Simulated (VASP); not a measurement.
# Li2CaGeAu4 (I-42m) in VASP: single point with PBE

Aim: the single point of Li2CaGeAu4 with PBE.

Everything below comes from runs of VASP 6.6.1. Logs are shortened: lines on timing, memory, paths and dates and some standing lists are left out, and cuts for length are marked.

## (1) The cell of the first run

It takes space group I-42m (No. 121, tetragonal). The conventional cell has a = 5.845 Å, b = 5.845 Å, c = 7.497 Å, α = 90.00°, β = 90.00°, γ = 90.00°. Within 2.6 Å of Au (site symmetry m) lie 1 Ge at 1.99 Å and 2 Li at 2.24 Å. Within 3.6 Å of Ca (site symmetry -42m) lie 8 Au at 2.73 to 3.10 Å and 8 Li at 3.47 Å. Within 2.6 Å of Ge (site symmetry -42m) lie 4 Au at 1.99 Å. Within 3.0 Å of Li (site symmetry -4) lie 4 Au at 2.24 Å.

## (2) Single point, PBE

Contents of INCAR:

```
SYSTEM = Li2CaGeAu4
ALGO     = Normal         ! electronic algorithm
EDIFF    = 1E-6           ! SCF threshold, eV
ENCUT    = 750            ! plane-wave cutoff, eV
GGA      = PE             ! functional
GGA_COMPAT= .False.      
ISIF     = 2              ! what is computed and relaxed
ISMEAR   = -1             ! smearing method
LASPH    = .True.         ! aspherical terms in the spheres
LCHARG   = .True.         ! write CHGCAR
LELF     = .True.         ! ELF
LREAL    = .False.        ! projectors in reciprocal space
LVHAR    = .True.       
LWAVE    = .False.        ! write WAVECAR
NBANDS   = 47             ! bands
NELM     = 120            ! most SCF steps
PREC     = Accurate       ! precision mode
SIGMA    = 0.0105         ! smearing width, eV
```

Contents of KPOINTS:

```
k-points
0
Gamma
  8 8 8
  0 0 0
```

Contents of POSCAR:

```
Li2CaGeAu4
1.0
   -2.9222540000      2.9222540000      3.7487390000
    2.9222540000     -2.9222540000      3.7487390000
    2.9222540000      2.9222540000     -3.7487390000
Au Ca Ge Li
4 1 1 2
Direct
    0.3480000000      0.3480000000      0.3980000000
    0.6520000000      0.0500000000      0.0000000000
    0.9500000000      0.9500000000      0.6020000000
    0.0500000000      0.6520000000      0.0000000000
    0.5000000000      0.5000000000      0.0000000000
    0.0000000000      0.0000000000      0.0000000000
    0.7500000000      0.2500000000      0.5000000000
    0.2500000000      0.7500000000      0.5000000000
```

Potentials or basis: VASP PAW PBE potentials, release 64 (Au, Ca_sv, Ge_d, Li_sv).

On the command line:

```console
$ cat potpaw_PBE.64/Au/POTCAR potpaw_PBE.64/Ca_sv/POTCAR potpaw_PBE.64/Ge_d/POTCAR potpaw_PBE.64/Li_sv/POTCAR > POTCAR
$ mpirun -np 1 vasp_std > vasp.out
```

OUTCAR:

```text
SYSTEM = Li2CaGeAu4
   EDIFF = 1E-6
   ENCUT = 750
   GGA = PE
   ISIF = 2
   ISMEAR = -1
   LASPH = .True.
   LREAL = .False.
   NELM = 120
   PREC = Accurate

 ion  position               nearest neighbor table
   1  0.348  0.348  0.398-   6 1.99   7 2.24   8 2.24   5 2.73   5 3.10   4 3.23   2 3.23   3 3.29
                             4 3.34   2 3.34   4 3.34   2 3.34
   2  0.652  0.050  0.000-   6 1.99   7 2.24   8 2.24   5 2.73   5 3.10   1 3.23   3 3.23   4 3.29
                             3 3.34   1 3.34   3 3.34   1 3.34
   3  0.950  0.950  0.602-   6 1.99   7 2.24   8 2.24   5 2.73   5 3.10   2 3.23   4 3.23   1 3.29
                             4 3.34   2 3.34   4 3.34   2 3.34
   4  0.050  0.652  0.000-   6 1.99   8 2.24   7 2.24   5 2.73   5 3.10   1 3.23   3 3.23   2 3.29
                             3 3.34   1 3.34   3 3.34   1 3.34
   5  0.500  0.500  0.000-   1 2.73   3 2.73   4 2.73   2 2.73   3 3.10   2 3.10   4 3.10   1 3.10

   6  0.000  0.000  0.000-   2 1.99   4 1.99   1 1.99   3 1.99
   7  0.750  0.250  0.500-   3 2.24   4 2.24   2 2.24   1 2.24
   8  0.250  0.750  0.500-   3 2.24   2 2.24   4 2.24   1 2.24

  LATTYP: Found a body centered tetragonal cell.
 ALAT       =     5.8445080000
 C/A-ratio  =     1.2828244910

  Lattice vectors:

 A1 = (  -2.9222540000,   2.9222540000,   3.7487390000)
 A2 = (   2.9222540000,  -2.9222540000,   3.7487390000)
 A3 = (   2.9222540000,   2.9222540000,  -3.7487390000)

Analysis of symmetry for initial positions (statically):
=====================================================================
 Subroutine PRICEL returns:
 Original cell was already a primitive cell.

 Routine SETGRP: Setting up the symmetry group for a
 body centered tetragonal supercell.

 Subroutine GETGRP returns: Found  8 space group operations
 (whereof  8 operations were pure point group operations)
 out of a pool of 16 trial point group operations.

The static configuration has the point symmetry D_2d.

Analysis of symmetry for dynamics (positions and initial velocities):
=====================================================================
 Subroutine PRICEL returns:
 Original cell was already a primitive cell.

 Routine SETGRP: Setting up the symmetry group for a
 body centered tetragonal supercell.

 Subroutine GETGRP returns: Found  8 space group operations
 (whereof  8 operations were pure point group operations)
 out of a pool of 16 trial point group operations.

The dynamic configuration has the point symmetry D_2d.

 Subroutine INISYM returns: Found  8 space group operations
[... 116 lines left out ...]
   ISYM   =      2    0-nonsym 1-usesym 2-fastsym
   POTIM  = 0.5000    time-step for ionic-motion
   TEBEG  =    0.0;   TEEND  =   0.0 temperature during run
   PSTRESS=    0.0 pullay stress
   NELECT =      74.0000    total number of electrons
   NUPDOWN=      -1.0000    fix difference up-down
   EMIN   =  10.00;   EMAX   =-10.00  energy-range for DOS
   EFERMI =   0.00;   METHOD = LEGACY
   ISMEAR =    -1;   SIGMA  =   0.01  broadening in eV -4-tet -1-fermi 0-gaus
   EFERMI_NEDOS =   21; number of points for ismear=-14 and -15
   IALGO  =     38    algorithm
   IMIX   =      4    mixing-type and parameters
     AMIX     =   0.40;   BMIX     =  1.00
     AMIX_MAG =   1.60;   BMIX_MAG =  1.00
  volume/ion in A,a.u.               =      16.01       108.02
  Fermi-wavevector in a.u.,A,eV,Ry     =   1.363615  2.576858 25.299289  1.859445
  Thomas-Fermi vector in A             =   2.490002
   LORBIT       =      0    0 simple, 1 ext, 2 COOP (PROOUT), +10 PAW based schemes
   GGA     = PE    functional components
   LHFCALC =     F    Hartree Fock is set to
   AEXX    =    0.0000 exact exchange contribution
   IVDW    =     0    specifies the selected vdW correction
   LEPSILON=     F    determine dielectric tensor
   LRPA    =     F    only Hartree local field effects (RPA)
 non-spin polarized calculation
  energy-cutoff  :      750.00
  volume of cell :      128.05
 maximum number of plane-waves:      6021
 NGX is ok and might be reduce to    50

 number of electron      74.0000011 magnetization

 Free energy of the ion-electron system (eV)
  ---------------------------------------------------
  ext. energy  EPLUGINS =         0.00000000
  ---------------------------------------------------
  free energy    TOTEN  =       -13.56872274 eV

  energy without entropy =      -13.56819066  energy(sigma->0) =      -13.56845670

 E-fermi :   7.9822     XC(G=0): -11.2662

 val. band max:        7.9769979248   @ k =  -0.1250   0.3750   0.1250
 cond. band min:       7.9984989342   @ k =  -0.3750   0.3750   0.3750
 fundamental gap:      0.0215010095
 Fermi energy:         7.9821631254

 k-point     1 :       0.0000    0.0000    0.0000
  band No.  band energies     occupation
      1     -38.0695      2.00000
      2     -38.0633      2.00000
      3     -32.6642      2.00000
      4     -18.1417      2.00000
      5     -18.1400      2.00000
      6     -18.1400      2.00000
[... 1189 lines left out ...]
     46      13.3425      0.00000
     47      13.5257      0.00000

 [... further k-points ...]

------------------------ aborting loop because EDIFF is reached ----------------------------------------

  FORCE on cell =-STRESS in cart. coord.  units (eV):
  Direction    XX          YY          ZZ          XY          YZ          ZX
  --------------------------------------------------------------------------------------
  -------------------------------------------------------------------------------------
  Total       54.9651710     54.9651710     42.3716949      0.0000000      0.0000000      0.0000000
  in kB      687.7285386    687.7285386    530.1579757      0.0000000      0.0000000      0.0000000
  external PRESSURE =     635.2050176 kB  Pullay stress =       0.0000000 kB

 VOLUME and BASIS-vectors are now :
 -----------------------------------------------------------------------------
  energy-cutoff  :      750.00
  volume of cell :      128.05
      direct lattice vectors                 reciprocal lattice vectors
    -2.922254000  2.922254000  3.748739000     0.000000000  0.171100801  0.133378184
     2.922254000 -2.922254000  3.748739000     0.171100801  0.000000000  0.133378184
     2.922254000  2.922254000 -3.748739000     0.171100801  0.171100801  0.000000000

 POSITION                                       TOTAL-FORCE (eV/Angst)
 -----------------------------------------------------------------------------------
      1.16306      1.16306      1.11712         6.561607      6.561607      7.054933
     -1.75920      1.75920      2.63161         6.561607     -6.561607     -7.054933
      1.75920      1.75920      4.86586        -6.561607     -6.561607      7.054933
      1.75920     -1.75920      2.63161        -6.561607      6.561607     -7.054933
      0.00000      0.00000      3.74874        -0.000000     -0.000000      0.000000
      0.00000      0.00000      0.00000        -0.000000     -0.000000     -0.000000
      0.00000      2.92225      1.87437        -0.000000     -0.000000      0.000000
      2.92225      0.00000      1.87437        -0.000000     -0.000000     -0.000000
 -----------------------------------------------------------------------------------
    total drift:                               -0.000001     -0.000001     -0.000001

  FREE ENERGIE OF THE ION-ELECTRON SYSTEM (eV)
  ---------------------------------------------------
  free  energy   TOTEN  =       -13.5687227421 eV

  energy  without entropy=      -13.5681906619  energy(sigma->0) =      -13.56845670
```

OSZICAR:

```text
N       E                     dE             d eps       ncg     rms          rms(c)
DAV:   1     0.885476766712E+03    0.88548E+03   -0.44170E+04  7063   0.318E+03
DAV:   2     0.103540070682E+03   -0.78194E+03   -0.74456E+03  5650   0.903E+02
DAV:   3    -0.137687364853E+01   -0.10492E+03   -0.10178E+03  5996   0.186E+02
DAV:   4    -0.161076989222E+02   -0.14731E+02   -0.14600E+02 10492   0.574E+01
DAV:   5    -0.165551002631E+02   -0.44740E+00   -0.44691E+00  6535   0.103E+01    0.197E+01
DAV:   6    -0.138173452396E+02    0.27378E+01   -0.97951E+00  7244   0.199E+01    0.110E+01
DAV:   7    -0.136449343920E+02    0.17241E+00   -0.55946E-01  6969   0.333E+00    0.587E+00
DAV:   8    -0.135690751005E+02    0.75859E-01   -0.10076E-01  8399   0.203E+00    0.455E-01
DAV:   9    -0.135687413389E+02    0.33376E-03   -0.13825E-02  8372   0.759E-01    0.243E-01
DAV:  10    -0.135687184472E+02    0.22892E-04   -0.81207E-04  7408   0.164E-01    0.515E-02
DAV:  11    -0.135687162925E+02    0.21547E-05   -0.15412E-04  8317   0.664E-02    0.179E-02
DAV:  12    -0.135687220829E+02   -0.57904E-05   -0.16094E-05  8589   0.223E-02    0.457E-03
DAV:  13    -0.135687227421E+02   -0.65925E-06   -0.11501E-06  4153   0.742E-03
   1 F= -.13568723E+02 E0= -.13568457E+02  d E =-.532080E-03
```

stdout:

```text
POSCAR found type information on POSCAR AuCaGeLi
 POSCAR found :  4 types and       8 ions
 scaLAPACK will be used
 LDA part: xc-table for (Slater+PW92), standard interpolation
 POSCAR, INCAR and KPOINTS ok, starting setup
 FFT: planning ... GRIDC
 FFT: planning ... GRID_SOFT
 FFT: planning ... GRID
 WAVECAR not read
 entering main loop
```

It took 23 min on 1 thread of Intel Xeon 8259CL, shared host; peak memory 0.76 GiB.

What came out:

```yaml
Free_energy: -13.5687 eV
Pressure: 63.5 GPa
Largest_force: 11.657 eV/Å
Band_gap_on_the_k_mesh: zero (bands 37 and 38 overlap by 0.61 eV)
```

Forces on the atoms (eV/Å):
```
Au   6.562  6.562  7.055
Au   6.562 -6.562 -7.055
Au  -6.562 -6.562  7.055
Au  -6.562  6.562 -7.055
Ca   0.000  0.000  0.000
Ge   0.000  0.000  0.000
Li   0.000  0.000  0.000
Li   0.000  0.000  0.000
```

Stress tensor (GPa, compression positive):
```
68.77  0.00  0.00
 0.00 68.77  0.00
 0.00  0.00 53.02
```

Caveat: the stress differs along the axes, from 53 to 69 GPa; spin-orbit coupling is left out, which moves the levels of the heavy elements; forces of over 1 eV/Å act on the atoms, so gaps and moduli don't describe the material at rest.

The gap in the log of VASP goes by the Fermi energy; the results here count the filled bands.